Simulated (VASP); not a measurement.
# GaP (Imm2) in VASP: G0W0 quasiparticle levels with PBEsol

Aim: the G0W0 quasiparticle levels of GaP with PBEsol.

Everything below comes from runs of VASP 6.6.1. Logs are shortened: lines on timing, memory, paths and dates and some standing lists are left out, and cuts for length are marked.

## 1. The cell of the first run

Symmetry: Imm2, No. 44, orthorhombic system. Conventional cell: a = 3.845 Å, b = 3.884 Å, c = 5.414 Å, α = 90.00°, β = 90.00°, γ = 90.00°. Within 3.1 Å of Ga (site symmetry mm2) lie 4 P at 2.36 Å. Within 3.1 Å of P (site symmetry mm2) lie 4 Ga at 2.36 Å.

## 2. G0W0 quasiparticle levels, PBEsol

The input, POSCAR:

```
GaP
1.0
    0.0138030048      2.7326140998      2.7072444347
    2.7326140998      0.0138030048      2.7072444347
    2.7464171046      2.7464171046      0.0000000000
Ga P
1 1
Direct
    0.0007248571      0.0007248571     -0.0007248571
    0.2492751429      0.2492751429      0.2507248571
```

The input, INCAR.step1:

```
PREC = Accurate ; ENCUT = 500
EDIFF = 1E-8 ; ISMEAR = 0
SIGMA = 0.01 ; LREAL = False
LASPH = True ; NELM = 80
ALGO = Normal ; LWAVE = True
LCHARG = False ; GGA = PS
```

The input, INCAR.step2:

```
PREC = Accurate ; ENCUT = 500
EDIFF = 1E-8 ; ISMEAR = 0
SIGMA = 0.01 ; LREAL = False
LASPH = True ; NELM = 1
ALGO = Exact ; LWAVE = True
LCHARG = False ; GGA = PS
NBANDS = 100 ; LOPTICS = True
ISTART = 1
```

The input, INCAR.step3:

```
PREC = Accurate ; ENCUT = 500
EDIFF = 1E-8 ; ISMEAR = 0
SIGMA = 0.01 ; LREAL = False
LASPH = True ; ALGO = EVGW0
LWAVE = False ; LCHARG = False
GGA = PS ; NELMGW = 1
NBANDS = 100 ; ENCUTGW = 100.0
NOMEGA = 48 ; PRECFOCK = Fast
ISTART = 1 ; NBANDSGW = 17
```

The input, KPOINTS:

```
Automatic mesh
0
Gamma
  4 4 4
```

Potentials or basis: VASP PAW PBE potentials, release 64 (Ga_d_GW, P_GW).

Launch:

```console
cat potpaw_PBE.64/Ga_d_GW/POTCAR potpaw_PBE.64/P_GW/POTCAR > POTCAR
cp INCAR.step1 INCAR
mpirun -np 1 vasp_std > vasp.out
cp INCAR.step2 INCAR
mpirun -np 1 vasp_std > vasp.out
cp INCAR.step3 INCAR
mpirun -np 1 vasp_std > vasp.out
```

OUTCAR:

```text
PREC = Accurate
   ENCUT = 500
   EDIFF = 1E-8
   ISMEAR = 0
   LREAL = False
   LASPH = True
   GGA = PS
   NELMGW = 1
   ENCUTGW = 100.0
   PRECFOCK = Fast
   ISTART = 1

 ion  position               nearest neighbor table
   1  0.001  0.001  0.999-   2 2.36   2 2.36   2 2.36   2 2.36
   2  0.249  0.249  0.251-   1 2.36   1 2.36   1 2.36   1 2.36

  LATTYP: Found a body centered orthorhombic cell.
 ALAT       =     3.8449795241
 B/A-ratio  =     1.0101537064
 C/A-ratio  =     1.4081970620

  Lattice vectors:

 A1 = (   2.7326140998,   0.0138030048,  -2.7072444347)
 A2 = (  -2.7326140998,  -0.0138030048,  -2.7072444347)
 A3 = (   0.0138030048,   2.7326140998,   2.7072444347)

Analysis of symmetry for initial positions (statically):
=====================================================================
 Subroutine PRICEL returns:
 Original cell was already a primitive cell.

 Routine SETGRP: Setting up the symmetry group for a
 body centered orthorhombic supercell.

 Subroutine GETGRP returns: Found  4 space group operations
 (whereof  4 operations were pure point group operations)
 out of a pool of  8 trial point group operations.

The static configuration has the point symmetry C_2v.

Analysis of symmetry for dynamics (positions and initial velocities):
=====================================================================
 Subroutine PRICEL returns:
 Original cell was already a primitive cell.

 Routine SETGRP: Setting up the symmetry group for a
 body centered orthorhombic supercell.

 Subroutine GETGRP returns: Found  4 space group operations
 (whereof  4 operations were pure point group operations)
 out of a pool of  8 trial point group operations.

The dynamic configuration has the point symmetry C_2v.

 Subroutine INISYM returns: Found  4 space group operations
 (whereof  4 operations are pure point group operations),
 and found     1 'primitive' translations

----------------------------------------------------------------------------------------

                                     Primitive cell

  volume of cell :      40.4299

  direct lattice vectors                    reciprocal lattice vectors
     0.013803005  2.732614100  2.707244435    -0.183903913  0.183903913  0.184689640
     2.732614100  0.013803005  2.707244435     0.183903913 -0.183903913  0.184689640
     2.746417105  2.746417105  0.000000000     0.182055376  0.182055376 -0.184689640

  length of vectors
     3.846627454  3.846627454  3.884020317     0.318985206  0.318985206  0.316857355

  position of ions in fractional coordinates (direct lattice)
     0.000724857  0.000724857  0.999275143
     0.249275143  0.249275143  0.250724857

  ion indices of the primitive-cell ions
   primitive index   ion index
                 1           1
                 2           2

----------------------------------------------------------------------------------------

 KPOINTS: Automatic mesh

Automatic generation of k-mesh.
 Grid dimensions read from file:
 generate k-points for:    4    4    4

 Generating k-lattice:

  Cartesian coordinates                     Fractional coordinates (reciprocal lattice)
    -0.045975978  0.045975978  0.046172410     0.250000000  0.000000000  0.000000000
     0.045975978 -0.045975978  0.046172410     0.000000000  0.250000000  0.000000000
     0.045513844  0.045513844 -0.046172410     0.000000000  0.000000000  0.250000000

  Length of vectors
     0.079746302  0.079746302  0.079214339

  Shift w.r.t. Gamma in fractional coordinates (k-lattice)
     0.000000000  0.000000000  0.000000000

 Subroutine IBZKPT returns following result:
 ===========================================

 Found     18 irreducible k-points:

 Following reciprocal coordinates:
            Coordinates               Weight
  0.000000  0.000000  0.000000      1.000000
  0.250000  0.000000  0.000000      4.000000
  0.500000  0.000000  0.000000      2.000000
  0.250000  0.250000  0.000000      2.000000
  0.500000  0.250000  0.000000      4.000000
 -0.250000  0.250000  0.000000      2.000000
[... 10 lines left out ...]
  0.250000  0.250000  0.500000      2.000000
 -0.250000  0.250000  0.500000      2.000000
   k-points           NKPTS =     18   k-points in BZ     NKDIM =     64   number of bands    NBANDS=    100
   number of dos      NEDOS =    301   number of ions     NIONS =      2
   total plane-waves  NPLWV =  21952
   dimension x,y,z NGX =    28 NGY =   28 NGZ =   28
   dimension x,y,z NGXF=    56 NGYF=   56 NGZF=   56
   ions per type =               1   1
   NGX,Y,Z   is equivalent  to a cutoff of  12.10, 12.10, 11.98 a.u.
   NGXF,Y,Z  is equivalent  to a cutoff of  24.20, 24.20, 23.97 a.u.
 SYSTEM =  unknown system
   PREC   = accura    normal or accurate (medium, high low for compatibility)
   ISTART =      1    job   : 0-new  1-cont  2-samecut
   ICHARG =      0    charge: 1-file 2-atom 10-const
   ISPIN  =      1    spin polarized calculation?
   LNONCOLLINEAR =      F non collinear calculations
   LSORBIT =      F    spin-orbit coupling
   LASPH  =      T    aspherical Exc in radial PAW
   ENCUT  =  500.0 eV  36.75 Ry    6.06 a.u.   7.01  7.01  7.08*2*pi/ulx,y,z
   NELM   =     60;   NELMIN=  2; NELMDL=  0     # of ELM steps
   EDIFF  = 0.1E-07   stopping-criterion for ELM
   LREAL  =      F    real-space projection
   EDIFFG = 0.1E-06   stopping-criterion for IOM
   NSW    =      0    number of steps for IOM
   IBRION =     -1    ionic relax: 0-MD 1-quasi-New 2-CG
   NFREE  =      0    steps in history (QN), initial steepest desc. (CG)
   ISIF   =      0    stress and relaxation
   ISYM   =      3    0-nonsym 1-usesym 2-fastsym
   POTIM  = 0.5000    time-step for ionic-motion
   TEBEG  =    0.0;   TEEND  =   0.0 temperature during run
   PSTRESS=    0.0 pullay stress
   NELECT =      18.0000    total number of electrons
   NUPDOWN=      -1.0000    fix difference up-down
   EMIN   =  10.00;   EMAX   =-10.00  energy-range for DOS
   EFERMI =   0.00;   METHOD = LEGACY
   ISMEAR =     0;   SIGMA  =   0.01  broadening in eV -4-tet -1-fermi 0-gaus
   EFERMI_NEDOS =   21; number of points for ismear=-14 and -15
   IALGO  =     38    algorithm
   IMIX   =      4    mixing-type and parameters
     AMIX     =   0.40;   BMIX     =  1.00
     AMIX_MAG =   1.60;   BMIX_MAG =  1.00
  volume/ion in A,a.u.               =      20.21       136.42
  Fermi-wavevector in a.u.,A,eV,Ry     =   1.250061  2.362273 21.261191  1.562653
  Thomas-Fermi vector in A             =   2.384073
   LORBIT       =      0    0 simple, 1 ext, 2 COOP (PROOUT), +10 PAW based schemes
   GGA     = PS    functional components
   LHFCALC =     T    Hartree Fock is set to
   PRECFOCK=fast      Normal, Fast or Accurate (Low or Medium for compatibility)
   ENCUT4O =  -1.0   cutoff for four orbital integrals eV
   NKREDX  =     1    reduce k-point grid by
   NKREDY  =     1    reduce k-point grid by
   NKREDZ  =     1    reduce k-point grid by
   AEXX    =    1.0000 exact exchange contribution
   HFSCREEN=    0.0000 screening length (either q_TF or 0.3 A-1)
   HFSCREENC=   0.0000 screening length for correlation (either q_TF or 0.3 A-1)
   ENCUTFOCK=  -1.0 apply spherical cutoff to Coloumb kernel
   IVDW    =     0    specifies the selected vdW correction
   LEPSILON=     F    determine dielectric tensor
   LRPA    =     F    only Hartree local field effects (RPA)
   LRPAFORCE           =     F    calculate RPA forces
   ENCUTGW             = 100.0    cutoff for response function in eV
   ENCUTGWSOFT         =  80.0    soft cutoff for Coulomb kernel in GW response function in eV
   ENCUTLF             =  -1.0    cutoff for local field effects
   NELMGW              =     1    number of iterations in solving QP/BSE equation
   NELMHF              =     1    number of iterations in the inner HF iteration
   NKREDLFX            =     1    NKREDLFY  =   1   NKREDLFZ  =   1
 non-spin polarized calculation
 Gauss-broadening in eV      SIGMA  =   0.01
  energy-cutoff  :      500.00
  volume of cell :       40.43
 maximum number of plane-waves:      1040
  NGX = 16; NGY = 16; NGZ = 16
   NGX = 13   NGY = 13   NGZ = 15
 maximum number of plane-waves:       100
 NGX is ok and might be reduce to    14

 QP shifts <psi_nk| G(iteration)W_0 |psi_nk>: iteration 1
 for sc-GW calculations column KS-energies equals QP-energies in previous step
 and V_xc(KS)=  KS-energies - (<T + V_ion + V_H > + <T+V_H+V_ion>^1  + <V_x>^1)

 k-point   1 :       0.0000    0.0000    0.0000
  band No.  KS-energies  QP-energies   sigma(KS)   V_xc(KS)     V^pw_x(r,r')   Z            occupation Imag(sigma)

      1     -10.2618     -12.9864     -25.6113     -21.6460     -34.9702       0.6871       2.0000       0.2429
      2     -10.2618     -12.9864     -25.6113     -21.6460     -34.9702       0.6871       2.0000       0.2429
      3     -10.2593     -12.9844     -25.6139     -21.6484     -34.9747       0.6872       2.0000       0.2437
      4     -10.1616     -12.9278     -25.7793     -21.7699     -35.1088       0.6899       2.0000       0.2077
      5     -10.1616     -12.9278     -25.7793     -21.7699     -35.1088       0.6899       2.0000       0.2077
      6      -8.2095      -8.5892     -11.9916     -11.4029     -18.6351       0.6450       2.0000       1.0562
[... 9 lines left out ...]
     16      14.0836      14.4472     -10.4333     -10.9216      -4.9899       0.7447       0.0000      -0.2706
     17      16.4896      16.5311      -8.4027      -8.4577      -2.4474       0.7541       0.0000      -0.5376

 k-point   2 :       0.2500    0.0000    0.0000
  band No.  KS-energies  QP-energies   sigma(KS)   V_xc(KS)     V^pw_x(r,r')   Z            occupation Imag(sigma)

      1     -10.3054     -12.9648     -25.3031     -21.4213     -34.6365       0.6851       2.0000       0.2650
      2     -10.2460     -12.9764     -25.6443     -21.6740     -35.0055       0.6877       2.0000       0.2414
      3     -10.2460     -12.9764     -25.6443     -21.6740     -35.0055       0.6877       2.0000       0.2414
      4     -10.1606     -12.9292     -25.7799     -21.7719     -35.1132       0.6908       2.0000       0.2079
      5     -10.1606     -12.9292     -25.7799     -21.7719     -35.1132       0.6908       2.0000       0.2079
      6      -7.4198      -7.8587     -12.4167     -11.7673     -18.8294       0.6758       2.0000       0.9813
[... 9 lines left out ...]
     16      14.0062      14.1146      -8.0762      -8.2189      -2.4977       0.7593       0.0000      -0.3413
     17      17.2953      17.5510      -9.0958      -9.4377      -2.9961       0.7480       0.0000      -0.5658

 k-point   3 :       0.5000    0.0000    0.0000
  band No.  KS-energies  QP-energies   sigma(KS)   V_xc(KS)     V^pw_x(r,r')   Z            occupation Imag(sigma)
[... 295 lines left out ...]
      1     -10.3349     -12.9570     -25.1573     -21.3246     -34.4878       0.6842       2.0000       0.2773
      2     -10.2314     -12.9709     -25.6722     -21.6933     -35.0293       0.6885       2.0000       0.2370
      3     -10.2287     -12.9741     -25.6930     -21.7137     -35.0608       0.6899       2.0000       0.2414
      4     -10.1619     -12.9229     -25.7678     -21.7653     -35.1023       0.6898       2.0000       0.2084
      5     -10.1619     -12.9229     -25.7678     -21.7653     -35.1023       0.6898       2.0000       0.2084
      6      -6.3353      -6.7910     -12.8547     -12.1899     -18.9342       0.6855       2.0000       0.8504
[... 9 lines left out ...]
     16      17.3332      17.7284     -10.6017     -11.1331      -4.1372       0.7436       0.0000      -0.6520
     17      17.8786      18.1299      -8.9536      -9.2875      -2.8252       0.7524       0.0000      -0.5720

 k-point  18 :      -0.2500    0.2500    0.5000
  band No.  KS-energies  QP-energies   sigma(KS)   V_xc(KS)     V^pw_x(r,r')   Z            occupation Imag(sigma)

      1     -10.3583     -12.9548     -25.1031     -21.2879     -34.4372       0.6806       2.0000       0.2817
      2     -10.2228     -12.9747     -25.7091     -21.7234     -35.0710       0.6905       2.0000       0.2357
      3     -10.2014     -12.9538     -25.7224     -21.7403     -35.0889       0.6912       2.0000       0.2351
      4     -10.1760     -12.9350     -25.7405     -21.7414     -35.0736       0.6899       2.0000       0.2120
      5     -10.1545     -12.9228     -25.7853     -21.7806     -35.1244       0.6913       2.0000       0.2065
      6      -5.1058      -5.5647     -13.4883     -12.8291     -19.2791       0.6962       2.0000       0.7100
[... 9 lines left out ...]
     16      17.8455      18.3146     -10.6341     -11.2683      -4.0490       0.7395       0.0000      -0.6614
     17      17.9901      18.2548     -10.0144     -10.3661      -3.7173       0.7525       0.0000      -0.6589
```

It took 7.5 min on 1 thread of Intel Xeon 8259CL, shared host; peak memory 0.58 GiB.

Results:

```yaml
Quasiparticle_gap: 1.92 eV
Least_direct_quasiparticle_gap: 2.66 eV
Band_gap_of_the_starting_levels_on_the_mesh: 1.37 eV
Least_direct_gap_of_the_starting_levels_on_the_mesh: 1.71 eV
```

Caveat: the k points lie up to 0.50 Å⁻¹ apart; bands, screening cutoff and mesh are small and nothing is extrapolated, so the quasiparticle values aren't converged.
